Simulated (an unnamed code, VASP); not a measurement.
MgO in VASP and in the unnamed code

The input POSCAR:

```
MgO
1.0
    2.6333178552      0.0000000000      0.0000000000
    0.0000000000      2.6333178552      0.0000000000
    0.0000000000      0.0000000000      2.6233491285
Mg O
1 1
Direct
    0.0000000000      0.0000000000      0.0000000000
    0.5000000000      0.5000000000      0.5000000000
```

INCAR.step1

```
ALGO     = Normal         # electronic algorithm
EDIFF    = 1E-4           # SCF threshold, eV
ENCUT    = 520            # plane-wave cutoff, eV
GGA      = PE             # functional
ISMEAR   = 0              # smearing method
LASPH    = T              # aspherical terms in the spheres
LCHARG   = F              # write CHGCAR
LREAL    = F              # projectors in reciprocal space
LWAVE    = T              # write WAVECAR
NBANDS   = 11             # bands
NELM     = 100            # most SCF steps
PREC     = Accurate       # precision mode
SIGMA    = 0.01           # smearing width, eV
```

File INCAR.step2:

```
ALGO     = Normal         # electronic algorithm
EDIFF    = 1E-6           # SCF threshold, eV
ENCUT    = 520            # plane-wave cutoff, eV
ISIF     = 2              # what is computed and relaxed
ISMEAR   = 0              # smearing method
ISTART   = 1            
LASPH    = T              # aspherical terms in the spheres
LCHARG   = T              # write CHGCAR
LELF     = T              # ELF
LMIXTAU  = T            
LREAL    = F              # projectors in reciprocal space
LVHAR    = T            
LWAVE    = F              # write WAVECAR
METAGGA  = R2SCAN         # meta-GGA
NBANDS   = 11             # bands
NELM     = 100            # most SCF steps
PREC     = Accurate       # precision mode
SIGMA    = 0.01           # smearing width, eV
```

The input KPOINTS:

```
k-points
0
Gamma
  10 10 10
```

Input for the unnamed code:

```yaml
crystal:
  lattice:
    - [2.6333178552, 0.0, 0.0]
    - [0.0, 2.6333178552, 0.0]
    - [0.0, 0.0, 2.6233491285]
  atoms:
    - { symbol: Mg, position: [0.0, 0.0, 0.0] }
    - { symbol: O, position: [0.5, 0.5, 0.5] }
kpoints:
  mp_grid: { grid: [10, 10, 10] }
  band_path:
    path: [[0.0, 0.0, 0.0], [0.0, 0.5, 0.0], [0.5, 0.5, 0.0], [0.5, 0.5, 0.5]]
    npoints: 1
hamiltonian:
  xc: r2scan
scf:
  occupations: { method: fixed }
  n_extra_bands: 4
output:
  forces: true
  stress: true
  eigenvalues: true
```

Change from the starting cell: biaxial_xy strain +0.4%.

Alike in both runs: task single point; functional r2SCAN; k mesh 10 × 10 × 10; no spin polarisation.

|  | VASP | unnamed code |
| --- | --- | --- |
| version | VASP 6.6.1 | unnamed code |
| potentials or method | VASP PAW PBE potentials, release 64 (Mg, O) | plane waves, PAW |
| plane-wave cutoff (eV) | 520 | 500 |
| occupations | gaussian, width 0.01 eV | fixed |
| valence electrons in the cell | 8 | 16 |

The unnamed code gave:

| Quantity | Value |
| --- | --- |
| gap on the k mesh at the Fermi level (eV) | 3.39 |
| pressure (GPa) | -1.2 |
| traceless stress, the component that is largest in VASP (GPa) | 1.74 |

Task: Estimate VASP's values.

Result: gap on the k mesh at the Fermi level (eV): 3.35; pressure (GPa): -2.3; traceless stress, the component that is largest in VASP (GPa): 1.75.

VASP's potentials were made for PBE, not for r2SCAN. VASP's potentials hold 8 valence electrons a cell and the unnamed code's 16, so a difference there can come from the potentials and not from the codes.

Run times:

|  | VASP | unnamed code |
| --- | --- | --- |
| wall time | not given | 1.4 s |
| run on | 1 core | 4 threads |
| processor | Intel Xeon 6975P-C (Granite Rapids) | Arm Neoverse V1 |
| launch command | `mpirun -np 1 vasp_std > vasp.out` | `dft run input.yaml --threads 4 --pin off --max-ram 3686MiB --backend cpu --events-out ev --progress --plain --runs-dir out` |

Each run was timed once on a host shared with other jobs, which can slow it. A time includes anything else that the run computed. The unnamed code was a development build.
